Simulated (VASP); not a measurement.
Input of a VASP 6.6.1 run:

POSCAR

```
Ta4C3
1.0
    4.4452810000      0.0000000000      0.0000000000
    0.0000000000      4.4452810000      0.0000000000
    0.0000000000      0.0000000000      4.4452810000
Ta C
4 3
Direct
    0.0000000000      0.5000000000      0.5000000000
    0.5000000000      0.0000000000      0.5000000000
    0.5000000000      0.5000000000      0.0000000000
    0.0000000000      0.0000000000      0.0000000000
    0.5000000000      0.0000000000      0.0000000000
    0.0000000000      0.5000000000      0.0000000000
    0.0000000000      0.0000000000      0.5000000000
```

File INCAR.step1:

```
PREC     = Accurate       # precision mode
ENCUT    = 660            # plane-wave cutoff, eV
ISMEAR   = 0              # smearing method
SIGMA    = 0.1            # smearing width, eV
LREAL    = F              # projectors in reciprocal space
LASPH    = T              # aspherical terms in the spheres
NELM     = 120            # most SCF steps
NBANDS   = 37             # bands
GGA      = PE             # functional
ALGO     = Normal         # electronic algorithm
EDIFF    = 1E-5           # SCF threshold, eV
LWAVE    = T              # write WAVECAR
LCHARG   = F              # write CHGCAR
GGA_COMPAT= F
```

File INCAR.step2:

```
PREC     = Accurate       # precision mode
ENCUT    = 660            # plane-wave cutoff, eV
EDIFF    = 1E-6           # SCF threshold, eV
ISMEAR   = 0              # smearing method
SIGMA    = 0.1            # smearing width, eV
LREAL    = F              # projectors in reciprocal space
LASPH    = T              # aspherical terms in the spheres
NELM     = 120            # most SCF steps
ALGO     = Normal         # electronic algorithm
ISIF     = 2              # what is computed and relaxed
LWAVE    = F              # write WAVECAR
LCHARG   = F              # write CHGCAR
METAGGA  = R2SCAN         # meta-GGA
LMIXTAU  = T            
NBANDS   = 37             # bands
ISTART   = 1            
GGA_COMPAT= F
```

Contents of KPOINTS:

```
regular mesh
0
Gamma
  4 4 4
```

Potentials or basis: VASP PAW PBE potentials, release 64 (Ta_pv, C).

Launch:

```sh
$ cat potpaw_PBE.64/Ta_pv/POTCAR potpaw_PBE.64/C/POTCAR > POTCAR
$ cp INCAR.step1 INCAR
$ mpirun -np 1 vasp_std > vasp.out
$ cp INCAR.step2 INCAR
$ mpirun -np 1 vasp_std > vasp.out
```

Question: Estimate the band gap on the k mesh.

Answer: Zero (bands 28 and 29 overlap by 0.84 eV).

Question: Estimate the pressure.

Answer: -3.3 GPa.

Caveat: the cell stands under tension; the PAW data sets were made with another functional, which shifts forces and pressure a little; spin-orbit coupling is left out, which moves the levels of the heavy elements.

The r2SCAN single point behind this (7 atoms in its input) took 4.2 min of wall time on one MPI rank of Intel Xeon 8481C. The host was shared with other jobs, which can slow a run.
